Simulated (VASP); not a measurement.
# SrO (I4/mmm) in VASP: a series of runs

SrO is run at these levels: LDA; tasks: relaxation of the atoms.

Program: VASP 6.6.1. These are calculated values, not measurements. Logs are shortened: lines on timing, memory, paths and dates and some standing lists are left out, and cuts for length are marked.

### Step 1. The cell of the first run

It takes space group I4/mmm (No. 139, tetragonal). Conventional cell: a = 3.545 Å, b = 3.545 Å, c = 5.095 Å, α = 90.00°, β = 90.00°, γ = 90.00°. Sr (site symmetry 4/mmm) has 6 O at 2.51 to 2.55 Å within 3.3 Å. O (site symmetry 4/mmm) has 6 Sr at 2.51 to 2.55 Å within 3.3 Å.

### Step 2. Relaxation of the atoms, LDA (strained cell)

The input, INCAR:

```
SYSTEM = SrO
PREC = Accurate
ENCUT = 520
EDIFF = 1E-7
ISMEAR = 0
SIGMA = 0.02
LREAL = .FALSE.
LASPH = .TRUE.
NELM = 120
ALGO = Normal
ISIF = 2
LWAVE = .FALSE.
LCHARG = .FALSE.
GGA = CA
IBRION = 2
NSW = 60
EDIFFG = -0.002
GGA_COMPAT = .FALSE.
NELMIN = 4
```

The input, KPOINTS:

```
regular mesh
0
G
  6 6 6
  0 0 0
```

The input, POSCAR:

```
SrO
1.0
    0.0000000000      2.5070206759      2.5475381818
    2.5070206759      0.0000000000      2.5475381818
    2.5070206759      2.5070206759      0.0000000000
Sr O
1 1
Direct
    0.0000000000      0.0000000000      0.0000000000
    0.5000000000      0.5000000000      0.5000000000
```

Potentials or basis: VASP PAW LDA potentials, release 64 (Sr_sv, O).

Launch:

```
cat potpaw_LDA.64/Sr_sv/POTCAR potpaw_LDA.64/O/POTCAR > POTCAR
mpirun -np 1 vasp_std > vasp.out
```

OUTCAR:

```text
SYSTEM = SrO
   PREC = Accurate
   ENCUT = 520
   EDIFF = 1E-7
   ISMEAR = 0
   LREAL = .FALSE.
   LASPH = .TRUE.
   NELM = 120
   ISIF = 2
   GGA = CA
   IBRION = 2
   NSW = 60
   EDIFFG = -0.002
   NELMIN = 4

 ion  position               nearest neighbor table
   1  0.000  0.000  0.000-   2 2.51   2 2.51   2 2.51   2 2.51   2 2.55   2 2.55
   2  0.500  0.500  0.500-   1 2.51   1 2.51   1 2.51   1 2.51   1 2.55   1 2.55

  LATTYP: Found a body centered tetragonal cell.
 ALAT       =     3.5454626410
 C/A-ratio  =     1.4370695392

  Lattice vectors:

 A1 = (  -2.5070206759,   0.0000000000,   2.5475381818)
 A2 = (   2.5070206759,   0.0000000000,   2.5475381818)
 A3 = (   0.0000000000,   2.5070206759,  -2.5475381818)

Analysis of symmetry for initial positions (statically):
=====================================================================
 Subroutine PRICEL returns:
 Original cell was already a primitive cell.

 Routine SETGRP: Setting up the symmetry group for a
 body centered tetragonal supercell.

 Subroutine GETGRP returns: Found 16 space group operations
 (whereof 16 operations were pure point group operations)
 out of a pool of 16 trial point group operations.

The static configuration has the point symmetry D_4h.

Analysis of symmetry for dynamics (positions and initial velocities):
=====================================================================
 Subroutine PRICEL returns:
 Original cell was already a primitive cell.

 Routine SETGRP: Setting up the symmetry group for a
 body centered tetragonal supercell.

 Subroutine GETGRP returns: Found 16 space group operations
 (whereof 16 operations were pure point group operations)
 out of a pool of 16 trial point group operations.

The dynamic configuration has the point symmetry D_4h.

 Subroutine INISYM returns: Found 16 space group operations
 (whereof 16 operations are pure point group operations),
 and found     1 'primitive' translations

----------------------------------------------------------------------------------------

                                     Primitive cell

  volume of cell :      32.0233

  direct lattice vectors                    reciprocal lattice vectors
     0.000000000  2.507020676  2.547538182    -0.199439919  0.199439919  0.196267912
     2.507020676  0.000000000  2.547538182     0.199439919 -0.199439919  0.196267912
     2.507020676  2.507020676  0.000000000     0.199439919  0.199439919 -0.196267912

  length of vectors
     3.574227673  3.574227673  3.545462641     0.343618474  0.343618474  0.343618474

  position of ions in fractional coordinates (direct lattice)
     0.000000000  0.000000000  0.000000000
     0.500000000  0.500000000  0.500000000

  ion indices of the primitive-cell ions
   primitive index   ion index
                 1           1
                 2           2

----------------------------------------------------------------------------------------

 KPOINTS: regular mesh

Automatic generation of k-mesh.
 Grid dimensions read from file:
 generate k-points for:    6    6    6

 Generating k-lattice:

  Cartesian coordinates                     Fractional coordinates (reciprocal lattice)
    -0.033239986  0.033239986  0.032711319     0.166666667 -0.000000000  0.000000000
     0.033239986 -0.033239986  0.032711319    -0.000000000  0.166666667  0.000000000
     0.033239986  0.033239986 -0.032711319     0.000000000  0.000000000  0.166666667

  Length of vectors
     0.057269746  0.057269746  0.057269746

  Shift w.r.t. Gamma in fractional coordinates (k-lattice)
     0.000000000  0.000000000  0.000000000

 Subroutine IBZKPT returns following result:
 ===========================================

 Found     30 irreducible k-points:

 Following reciprocal coordinates:
            Coordinates               Weight
  0.000000  0.000000  0.000000      1.000000
  0.166667  0.000000  0.000000      8.000000
  0.333333  0.000000  0.000000      8.000000
  0.500000  0.000000  0.000000      4.000000
  0.166667  0.166667  0.000000      2.000000
  0.333333  0.166667  0.000000      8.000000
[... 16 lines left out ...]
  0.333333  0.000000  0.333333      4.000000
  0.500000 -0.000000  0.333333     16.000000
 [... further k-points ...]
   k-points           NKPTS =     30   k-points in BZ     NKDIM =     30   number of bands    NBANDS=     12
   number of dos      NEDOS =    301   number of ions     NIONS =      2
   total plane-waves  NPLWV =  21952
   dimension x,y,z NGX =    28 NGY =   28 NGZ =   28
   dimension x,y,z NGXF=    56 NGYF=   56 NGZF=   56
   ions per type =               1   1
   NGX,Y,Z   is equivalent  to a cutoff of  13.02, 13.02, 13.13 a.u.
   NGXF,Y,Z  is equivalent  to a cutoff of  26.05, 26.05, 26.26 a.u.
 SYSTEM =  SrO
   PREC   = accura    normal or accurate (medium, high low for compatibility)
   ISTART =      0    job   : 0-new  1-cont  2-samecut
   ICHARG =      2    charge: 1-file 2-atom 10-const
   ISPIN  =      1    spin polarized calculation?
   LNONCOLLINEAR =      F non collinear calculations
   LSORBIT =      F    spin-orbit coupling
   LASPH  =      T    aspherical Exc in radial PAW
   ENCUT  =  520.0 eV  38.22 Ry    6.18 a.u.   6.65  6.65  6.59*2*pi/ulx,y,z
   NELM   =    120;   NELMIN=  4; NELMDL= -5     # of ELM steps
   EDIFF  = 0.1E-06   stopping-criterion for ELM
   LREAL  =      F    real-space projection
   EDIFFG = -.2E-02   stopping-criterion for IOM
   NSW    =     60    number of steps for IOM
   IBRION =      2    ionic relax: 0-MD 1-quasi-New 2-CG
   NFREE  =      1    steps in history (QN), initial steepest desc. (CG)
   ISIF   =      2    stress and relaxation
   ISYM   =      2    0-nonsym 1-usesym 2-fastsym
   POTIM  = 0.5000    time-step for ionic-motion
   TEBEG  =    0.0;   TEEND  =   0.0 temperature during run
   PSTRESS=    0.0 pullay stress
   NELECT =      16.0000    total number of electrons
   NUPDOWN=      -1.0000    fix difference up-down
   EMIN   =  10.00;   EMAX   =-10.00  energy-range for DOS
   EFERMI =   0.00;   METHOD = LEGACY
   ISMEAR =     0;   SIGMA  =   0.02  broadening in eV -4-tet -1-fermi 0-gaus
   EFERMI_NEDOS =   21; number of points for ismear=-14 and -15
   IALGO  =     38    algorithm
   IMIX   =      4    mixing-type and parameters
     AMIX     =   0.40;   BMIX     =  1.00
     AMIX_MAG =   1.60;   BMIX_MAG =  1.00
  volume/ion in A,a.u.               =      16.01       108.05
  Fermi-wavevector in a.u.,A,eV,Ry     =   1.299050  2.454849 22.960264  1.687532
  Thomas-Fermi vector in A             =   2.430339
   LORBIT       =      0    0 simple, 1 ext, 2 COOP (PROOUT), +10 PAW based schemes
   GGA     = CA    functional components
   LHFCALC =     F    Hartree Fock is set to
   AEXX    =    0.0000 exact exchange contribution
   IVDW    =     0    specifies the selected vdW correction
   LEPSILON=     F    determine dielectric tensor
   LRPA    =     F    only Hartree local field effects (RPA)
 conjugate gradient relaxation of ions
 non-spin polarized calculation
 Gauss-broadening in eV      SIGMA  =   0.02
  energy-cutoff  :      520.00
  volume of cell :       32.02
 maximum number of plane-waves:       885
 NGX is ok and might be reduce to    28

 number of electron      15.9999997 magnetization

 Free energy of the ion-electron system (eV)
  ---------------------------------------------------
  ext. energy  EPLUGINS =         0.00000000
  ---------------------------------------------------
  free energy    TOTEN  =       -13.37875572 eV

  energy without entropy =      -13.37875572  energy(sigma->0) =      -13.37875572

 E-fermi :   1.8750     XC(G=0): -10.8095

 val. band max:        1.6686598274   @ k =   0.0000   0.0000   0.0000
 cond. band min:       4.6712147094   @ k =   0.5000   0.0000   0.5000
 fundamental gap:      3.0025548821
 Fermi energy:         1.8749855423

 k-point     1 :       0.0000    0.0000    0.0000
  band No.  band energies     occupation
      1     -30.2487      2.00000
      2     -13.1925      2.00000
      3     -11.9067      2.00000
      4     -11.9017      2.00000
      5     -11.9017      2.00000
      6       1.5976      2.00000
      7       1.6687      2.00000
      8       1.6687      2.00000
      9       5.8724      0.00000
     10       7.7819      0.00000
     11       7.9150      0.00000
     12       7.9150      0.00000

 k-point     2 :       0.1667    0.0000    0.0000
  band No.  band energies     occupation
      1     -30.2025      2.00000
      2     -13.8297      2.00000
      3     -11.9347      2.00000
      4     -11.9220      2.00000
      5     -11.3713      2.00000
      6       0.8622      2.00000
      7       1.2539      2.00000
      8       1.2864      2.00000
      9       7.0741      0.00000
     10       7.6562      0.00000
     11       8.4191      0.00000
     12       8.4860      0.00000

 k-point     3 :       0.3333    0.0000    0.0000
  band No.  band energies     occupation
      1     -30.1080      2.00000
      2     -14.6284      2.00000
      3     -11.9923      2.00000
      4     -11.9616      2.00000
      5     -10.7840      2.00000
      6      -0.2576      2.00000
      7       0.6294      2.00000
      8       0.6403      2.00000
      9       7.9088      0.00000
     10       9.2581      0.00000
     11       9.8616      0.00000
     12       9.8912      0.00000

 k-point     4 :       0.5000    0.0000    0.0000
  band No.  band energies     occupation
      1     -30.0597      2.00000
      2     -14.9469      2.00000
      3     -12.0204      2.00000
      4     -11.9808      2.00000
      5     -10.5711      2.00000
      6      -0.7194      2.00000
      7       0.3581      2.00000
      8       0.3589      2.00000
      9       8.3451      0.00000
     10      10.3882      0.00000
     11      10.7798      0.00000
     12      10.8065      0.00000

 k-point     5 :       0.1667    0.1667    0.0000
  band No.  band energies     occupation
      1     -30.1897      2.00000
      2     -13.7774      2.00000
      3     -12.0149      2.00000
      4     -12.0149      2.00000
      5     -11.4021      2.00000
      6       0.4693      2.00000
      7       1.5760      2.00000
      8       1.5760      2.00000
      9       6.6686      0.00000
     10       7.1344      0.00000
     11       9.1044      0.00000
     12       9.1044      0.00000
[... 228 lines left out ...]
      1     -30.0473      2.00000
      2     -14.3891      2.00000
      3     -12.4302      2.00000
      4     -12.2080      2.00000
      5     -11.1458      2.00000
      6       0.2264      2.00000
      7       0.7348      2.00000
      8       1.2316      2.00000
      9       6.6498      0.00000
     10       9.1230      0.00000
     11      10.7700      0.00000
     12      11.4234      0.00000

 k-point    22 :      -0.3333    0.5000    0.1667
  band No.  band energies     occupation
      1     -30.0085      2.00000
      2     -13.8699      2.00000
      3     -12.9385      2.00000
      4     -12.5488      2.00000
      5     -11.4277      2.00000
      6       0.6736      2.00000
      7       1.1987      2.00000
      8       1.3759      2.00000
      9       6.2609      0.00000
     10       9.4070      0.00000
     11      10.5350      0.00000
     12      13.2135      0.00000

 k-point    23 :       0.3333    0.0000    0.3333
  band No.  band energies     occupation
      1     -30.0630      2.00000
      2     -14.0323      2.00000
      3     -12.2756      2.00000
      4     -12.2487      2.00000
      5     -11.7471      2.00000
      6       0.5127      2.00000
      7       1.4773      2.00000
      8       1.5652      2.00000
      9       5.2242      0.00000
     10       8.7620      0.00000
     11      11.6002      0.00000
     12      11.7394      0.00000

 k-point    24 :       0.5000   -0.0000    0.3333
  band No.  band energies     occupation
      1     -30.0165      2.00000
      2     -14.0010      2.00000
      3     -12.6890      2.00000
      4     -12.2889      2.00000
      5     -11.7396      2.00000
      6       0.9286      2.00000
      7       1.1558      2.00000
      8       1.2850      2.00000
      9       5.6002      0.00000
     10       9.8957      0.00000
     11      11.0955      0.00000
     12      12.2113      0.00000

 [... further k-points ...]

------------------------ aborting loop because EDIFF is reached ----------------------------------------

  FORCE on cell =-STRESS in cart. coord.  units (eV):
  Direction    XX          YY          ZZ          XY          YZ          ZX
  --------------------------------------------------------------------------------------
  -------------------------------------------------------------------------------------
  Total        0.6806692      0.6806692      0.1194818      0.0000000      0.0000000      0.0000000
  in kB       34.0549445     34.0549445      5.9778588      0.0000000      0.0000000      0.0000000
  external PRESSURE =      24.6959160 kB  Pullay stress =       0.0000000 kB

 VOLUME and BASIS-vectors are now :
 -----------------------------------------------------------------------------
  energy-cutoff  :      520.00
  volume of cell :       32.02
      direct lattice vectors                 reciprocal lattice vectors
     0.000000000  2.507020676  2.547538182    -0.199439919  0.199439919  0.196267912
     2.507020676  0.000000000  2.547538182     0.199439919 -0.199439919  0.196267912
     2.507020676  2.507020676  0.000000000     0.199439919  0.199439919 -0.196267912

 POSITION                                       TOTAL-FORCE (eV/Angst)
 -----------------------------------------------------------------------------------
      0.00000      0.00000      0.00000        -0.000000      0.000000      0.000000
      2.50702      2.50702      2.54754         0.000000     -0.000000     -0.000000
 -----------------------------------------------------------------------------------
    total drift:                                0.000000      0.000000      0.000000

  FREE ENERGIE OF THE ION-ELECTRON SYSTEM (eV)
  ---------------------------------------------------
  free  energy   TOTEN  =       -13.3787557213 eV

  energy  without entropy=      -13.3787557213  energy(sigma->0) =      -13.37875572

 reached required accuracy - stopping structural energy minimisation
```

It used 10 s of CPU time on 1 thread of Intel Xeon 8481C (shared host).

What came out:

* Free energy: -13.3788 eV
* Pressure after relaxing: 2.5 GPa
* Band gap on the k mesh: 3.00 eV (least direct gap 3.03 eV)

Final structure:
```
Sr O
1.0
     0.00000    2.50702    2.54754
     2.50702    0.00000    2.54754
     2.50702    2.50702    0.00000
Sr O
1 1
Direct
  0.00000 0.00000 0.00000
  0.50000 0.50000 0.50000
```

Caveat: the cell differs from its parent crystal (strained cell).

### Step 3. Relaxation of the atoms, LDA (strained cell)

The input, INCAR:

```
SYSTEM = SrO
ALGO     = Normal         ! electronic algorithm
EDIFF    = 1E-7           ! SCF threshold, eV
EDIFFG   = -0.002         ! ionic threshold
ENCUT    = 520            ! plane-wave cutoff, eV
GGA_COMPAT= .False.      
IBRION   = 2              ! ionic algorithm
ISIF     = 2              ! what is computed and relaxed
ISMEAR   = 0              ! smearing method
LASPH    = .True.         ! aspherical terms in the spheres
LCHARG   = .False.        ! write CHGCAR
LREAL    = .False.        ! projectors in reciprocal space
LWAVE    = .False.        ! write WAVECAR
NELM     = 120            ! most SCF steps
NELMIN   = 4            
NSW      = 60             ! ionic steps
PREC     = Accurate       ! precision mode
SIGMA    = 0.02           ! smearing width, eV
```

The input, KPOINTS:

```
k-points
0
Gamma
  6 6 6
  0 0 0
```

The input, POSCAR:

```
SrO
1.0
    0.0000000000      2.5070206759      2.5444779254
    2.5070206759      0.0000000000      2.5444779254
    2.5070206759      2.5070206759      0.0000000000
Sr O
1 1
Direct
    0.0000000000      0.0000000000      0.0000000000
    0.5000000000      0.5000000000      0.5000000000
```

Potentials or basis: VASP PAW LDA potentials, release 64 (Sr_sv, O).

Launch:

```
cat potpaw_LDA.64/Sr_sv/POTCAR potpaw_LDA.64/O/POTCAR > POTCAR
mpirun -np 1 vasp_std > vasp.out
```

Wall time 9.1 s (1 thread of Intel Xeon 8481C, shared host); peak memory 0.15 GiB.

The run converged. Its results:

```
Free energy             : -13.3786 eV
Pressure after relaxing : 2.6 GPa
Band gap on the k mesh  : 3.00 eV (least direct gap 3.03 eV)
```

Stress tensor (GPa, compression positive):
```
3.47 0.00 0.00
0.00 3.47 0.00
0.00 0.00 0.85
```

Final structure:
```yaml
crystal:
  lattice:
    - [0.00000, 2.50702, 2.54448]
    - [2.50702, 0.00000, 2.54448]
    - [2.50702, 2.50702, 0.00000]
  atoms:
    - { symbol: Sr, position: [0.00000, 0.00000, 0.00000] }
    - { symbol: O, position: [0.50000, 0.50000, 0.50000] }
```

Levels at points of the mesh, in eV from the valence-band top:
```csv
k point,band 6,band 7,band 8,band 9,band 10,band 11
"(0.00, 0.00, 0.00)",-0.07,0.00,0.00,4.22,6.12,6.25
"(0.50, 0.00, 0.00)",-2.39,-1.31,-1.31,6.68,8.73,9.12
"(0.50, 0.50, 0.00)",-0.40,-0.04,-0.04,3.06,8.21,10.58
"(0.50, 0.00, 0.50)",-0.29,-0.11,-0.03,3.00,8.21,10.57
```

Caveat: the cell differs from its parent crystal (strained cell).
